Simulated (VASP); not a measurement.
# SnAs (Fm-3m) in VASP: a series of runs, part 2 of 2

VASP 6.6.1.

## 3. Relaxation of cell and atoms, LDA

This run uses another cell than the first one, of 22.92 Å³/atom.

Contents of INCAR:

```
SYSTEM = SnAs
PREC = Accurate ; ENCUT = 500
EDIFF = 1E-7 ; ISMEAR = 0
SIGMA = 0.1 ; LREAL = .False.
LASPH = .True. ; NELM = 120
ALGO = Normal ; ISIF = 3
LWAVE = .False. ; LCHARG = .False.
IBRION = 2 ; NSW = 100
EDIFFG = -0.002 ; GGA_COMPAT = .False.
NELMIN = 4
```

Contents of KPOINTS:

```
regular mesh
0
Gamma
  12 12 12
  0 0 0
```

Contents of POSCAR:

```
SnAs
1.0
    0.0000000000      2.8405000000      2.8405000000
    2.8405000000      0.0000000000      2.8405000000
    2.8405000000      2.8405000000      0.0000000000
Sn As
1 1
Direct
    0.0000000000      0.0000000000      0.0000000000
    0.5000000000      0.5000000000      0.5000000000
```

Potentials or basis: VASP PAW LDA potentials, release 64 (Sn_d, As).

On the command line:

```console
> cat potpaw_LDA.64/Sn_d/POTCAR potpaw_LDA.64/As/POTCAR > POTCAR
> mpirun -np 1 vasp_std > vasp.out
```

OUTCAR:

```text
SYSTEM = SnAs
   PREC = Accurate
   ENCUT = 500
   EDIFF = 1E-7
   ISMEAR = 0
   LREAL = .False.
   LASPH = .True.
   NELM = 120
   ISIF = 3
   IBRION = 2
   NSW = 100
   EDIFFG = -0.002
   NELMIN = 4

 ion  position               nearest neighbor table
   1  0.000  0.000  0.000-   2 2.84   2 2.84   2 2.84   2 2.84   2 2.84   2 2.84
   2  0.500  0.500  0.500-   1 2.84   1 2.84   1 2.84   1 2.84   1 2.84   1 2.84

  LATTYP: Found a face centered cubic cell.
 ALAT       =     5.6810000000

  Lattice vectors:

 A1 = (   0.0000000000,   2.8405000000,   2.8405000000)
 A2 = (   2.8405000000,   0.0000000000,   2.8405000000)
 A3 = (   2.8405000000,   2.8405000000,   0.0000000000)

Analysis of symmetry for initial positions (statically):
=====================================================================
 Subroutine PRICEL returns:
 Original cell was already a primitive cell.

 Routine SETGRP: Setting up the symmetry group for a
 face centered cubic supercell.

 Subroutine GETGRP returns: Found 48 space group operations
 (whereof 48 operations were pure point group operations)
 out of a pool of 48 trial point group operations.

The static configuration has the point symmetry O_h .

Analysis of symmetry for dynamics (positions and initial velocities):
=====================================================================
 Subroutine PRICEL returns:
 Original cell was already a primitive cell.

 Routine SETGRP: Setting up the symmetry group for a
 face centered cubic supercell.

 Subroutine GETGRP returns: Found 48 space group operations
 (whereof 48 operations were pure point group operations)
 out of a pool of 48 trial point group operations.

The dynamic configuration has the point symmetry O_h .

 Subroutine INISYM returns: Found 48 space group operations
 (whereof 48 operations are pure point group operations),
 and found     1 'primitive' translations

----------------------------------------------------------------------------------------

                                     Primitive cell

  volume of cell :      45.8368

  direct lattice vectors                    reciprocal lattice vectors
     0.000000000  2.840500000  2.840500000    -0.176025348  0.176025348  0.176025348
     2.840500000  0.000000000  2.840500000     0.176025348 -0.176025348  0.176025348
     2.840500000  2.840500000  0.000000000     0.176025348  0.176025348 -0.176025348

  length of vectors
     4.017073624  4.017073624  4.017073624     0.304884846  0.304884846  0.304884846

  position of ions in fractional coordinates (direct lattice)
     0.000000000  0.000000000  0.000000000
     0.500000000  0.500000000  0.500000000

  ion indices of the primitive-cell ions
   primitive index   ion index
                 1           1
                 2           2

----------------------------------------------------------------------------------------

 KPOINTS: regular mesh

Automatic generation of k-mesh.
 Grid dimensions read from file:
 generate k-points for:   12   12   12

 Generating k-lattice:
[... 52 lines left out ...]
 SYSTEM =  SnAs
   PREC   = accura    normal or accurate (medium, high low for compatibility)
   ISTART =      0    job   : 0-new  1-cont  2-samecut
   ICHARG =      2    charge: 1-file 2-atom 10-const
   ISPIN  =      1    spin polarized calculation?
   LNONCOLLINEAR =      F non collinear calculations
   LSORBIT =      F    spin-orbit coupling
   LASPH  =      T    aspherical Exc in radial PAW
   ENCUT  =  500.0 eV  36.75 Ry    6.06 a.u.   7.32  7.32  7.32*2*pi/ulx,y,z
   NELM   =    120;   NELMIN=  4; NELMDL= -5     # of ELM steps
   EDIFF  = 0.1E-06   stopping-criterion for ELM
   LREAL  =      F    real-space projection
   EDIFFG = -.2E-02   stopping-criterion for IOM
   NSW    =    100    number of steps for IOM
   IBRION =      2    ionic relax: 0-MD 1-quasi-New 2-CG
   NFREE  =      1    steps in history (QN), initial steepest desc. (CG)
   ISIF   =      3    stress and relaxation
   ISYM   =      2    0-nonsym 1-usesym 2-fastsym
   POTIM  = 0.5000    time-step for ionic-motion
   TEBEG  =    0.0;   TEEND  =   0.0 temperature during run
   PSTRESS=    0.0 pullay stress
   NELECT =      19.0000    total number of electrons
   NUPDOWN=      -1.0000    fix difference up-down
   EMIN   =  10.00;   EMAX   =-10.00  energy-range for DOS
   EFERMI =   0.00;   METHOD = LEGACY
   ISMEAR =     0;   SIGMA  =   0.10  broadening in eV -4-tet -1-fermi 0-gaus
   EFERMI_NEDOS =   21; number of points for ismear=-14 and -15
   IALGO  =     38    algorithm
   IMIX   =      4    mixing-type and parameters
     AMIX     =   0.40;   BMIX     =  1.00
     AMIX_MAG =   1.60;   BMIX_MAG =  1.00
  volume/ion in A,a.u.               =      22.92       154.66
  Fermi-wavevector in a.u.,A,eV,Ry     =   1.220641  2.306677 20.272193  1.489964
  Thomas-Fermi vector in A             =   2.355851
   LORBIT       =      0    0 simple, 1 ext, 2 COOP (PROOUT), +10 PAW based schemes
   GGA     = CA    functional components
   LHFCALC =     F    Hartree Fock is set to
   AEXX    =    0.0000 exact exchange contribution
   IVDW    =     0    specifies the selected vdW correction
   LEPSILON=     F    determine dielectric tensor
   LRPA    =     F    only Hartree local field effects (RPA)
 conjugate gradient relaxation of ions
 non-spin polarized calculation
 Gauss-broadening in eV      SIGMA  =   0.10
  energy-cutoff  :      500.00
  volume of cell :       45.84
 maximum number of plane-waves:      1211
 NGX is ok and might be reduce to    30

--------------------------------------- Ionic step        1  -------------------------------------------

 number of electron      18.9999997 magnetization

 Free energy of the ion-electron system (eV)
  ---------------------------------------------------
  ext. energy  EPLUGINS =         0.00000000
  ---------------------------------------------------
  free energy    TOTEN  =       -10.07200820 eV

  energy without entropy =      -10.07009195  energy(sigma->0) =      -10.07105007

------------------------ aborting loop because EDIFF is reached ----------------------------------------

  FORCE on cell =-STRESS in cart. coord.  units (eV):
  Direction    XX          YY          ZZ          XY          YZ          ZX
  --------------------------------------------------------------------------------------
  -------------------------------------------------------------------------------------
  Total       -0.0942313     -0.0942313     -0.0942313      0.0000000      0.0000000     -0.0000000
  in kB       -3.2937553     -3.2937553     -3.2937553      0.0000000      0.0000000     -0.0000000
  external PRESSURE =      -3.2937553 kB  Pullay stress =       0.0000000 kB
[... 59 lines left out ...]
--------------------------------------- Ionic step        3  -------------------------------------------

 number of electron      18.9999999 magnetization

 Free energy of the ion-electron system (eV)
  ---------------------------------------------------
  ext. energy  EPLUGINS =         0.00000000
  ---------------------------------------------------
  free energy    TOTEN  =       -10.07218918 eV

  energy without entropy =      -10.07028127  energy(sigma->0) =      -10.07123523

 E-fermi :   7.2687     XC(G=0): -10.6568

 val. band max:        7.2294936290   @ k =  -0.4167   0.2500   0.0833
 cond. band min:       7.3595623613   @ k =   0.2500   0.1667   0.0000
 fundamental gap:      0.1300687323
 Fermi energy:         7.2686788256

 k-point     1 :       0.0000    0.0000    0.0000
  band No.  band energies     occupation
      1     -14.2593      2.00000
      2     -14.2593      2.00000
      3     -14.2446      2.00000
      4     -14.2446      2.00000
      5     -14.2446      2.00000
      6      -6.1686      2.00000
      7       4.6294      2.00000
      8       6.1032      2.00000
      9       6.1032      2.00000
     10       6.1032      2.00000
     11      12.7507      0.00000
     12      12.7507      0.00000
     13      12.7507      0.00000
[... 354 lines left out ...]
  band No.  band energies     occupation
      1     -14.2818      2.00000
      2     -14.2699      2.00000
      3     -14.2373      2.00000
      4     -14.2240      2.00000
      5     -14.2192      2.00000
      6      -3.8145      2.00000
      7      -1.0852      2.00000
      8       4.1238      2.00000
      9       5.7977      2.00000
     10       7.0313      1.99921
     11       9.7643      0.00000
     12      10.1270      0.00000
     13      12.5961      0.00000

 [... further k-points ...]

------------------------ aborting loop because EDIFF is reached ----------------------------------------

  FORCE on cell =-STRESS in cart. coord.  units (eV):
  Direction    XX          YY          ZZ          XY          YZ          ZX
  --------------------------------------------------------------------------------------
  -------------------------------------------------------------------------------------
  Total       -0.0010716     -0.0010716     -0.0010716      0.0000000      0.0000000     -0.0000000
  in kB       -0.0376067     -0.0376067     -0.0376067      0.0000000      0.0000000     -0.0000000
  external PRESSURE =      -0.0376067 kB  Pullay stress =       0.0000000 kB
[... 17 lines left out ...]
  FREE ENERGIE OF THE ION-ELECTRON SYSTEM (eV)
  ---------------------------------------------------
  free  energy   TOTEN  =       -10.0721891786 eV

  energy  without entropy=      -10.0702812739  energy(sigma->0) =      -10.07123523

 reached required accuracy - stopping structural energy minimisation
```

OSZICAR:

```text
N       E                     dE             d eps       ncg     rms          rms(c)
DAV:   1     0.115706111370E+03    0.11571E+03   -0.92358E+03  1887   0.177E+03
DAV:   2    -0.659631987589E+00   -0.11637E+03   -0.11418E+03  1952   0.389E+02
DAV:   3    -0.997249759413E+01   -0.93129E+01   -0.90987E+01  2387   0.993E+01
[... 23 lines left out ...]
DAV:   3    -0.100721988036E+02    0.25246E-03   -0.75720E-04  2332   0.523E-01    0.128E-02
DAV:   4    -0.100721921322E+02    0.66714E-05   -0.27828E-05  2032   0.686E-02    0.604E-03
DAV:   5    -0.100721893035E+02    0.28287E-05   -0.20435E-06  2813   0.157E-02    0.165E-03
DAV:   6    -0.100721891868E+02    0.11677E-06   -0.36725E-07  1857   0.119E-02    0.660E-04
DAV:   7    -0.100721891786E+02    0.81213E-08   -0.19987E-08   991   0.187E-03
   3 F= -.10072189E+02 E0= -.10071235E+02  d E =-.180978E-03
```

It took 78 s on 1 thread of Intel Xeon 8481C, shared host; peak memory 0.18 GiB.

Results:

- Free energy: -10.0722 eV
- Relaxed volume: 22.83 Å³/atom
- Relaxed cell: a = 4.012 Å, b = 4.012 Å, c = 4.012 Å, α = 60.00°, β = 60.00°, γ = 60.00°
- Space group after relaxing (to 0.1 Å): Fm-3m (No. 225)
- Energy gained by relaxing: 0.1 meV/atom
- Ionic steps: 3
- Pressure after relaxing: 0.0 GPa
- Band gap on the k mesh: zero (an odd number of electrons rules out a gap without spin polarisation)

Step by step:
| step | energy change (eV) | largest force (eV/Å) | pressure (GPa) | volume (Å³) |
| --- | --- | --- | --- | --- |
| 1 | 0.0000 | 0.0000 | -0.33 | 45.84 |
| 2 | -0.0001 | 0.0000 | 0.21 | 45.52 |
| 3 | -0.0002 | 0.0000 | 0.00 | 45.66 |

Final structure:
```
Sn As
1.0
     0.00000    2.83675    2.83675
     2.83675    0.00000    2.83675
     2.83675    2.83675    0.00000
Sn As
1 1
Direct
  0.00000 0.00000 0.00000
  0.50000 0.50000 0.50000
```

Caveat: spin-orbit coupling is left out, which moves the levels of the heavy elements; an odd number of electrons without spin polarisation forces a metal; a magnetic or distorted state may lie lower.

The gap in the log of VASP goes by the Fermi energy; the results here count the filled bands.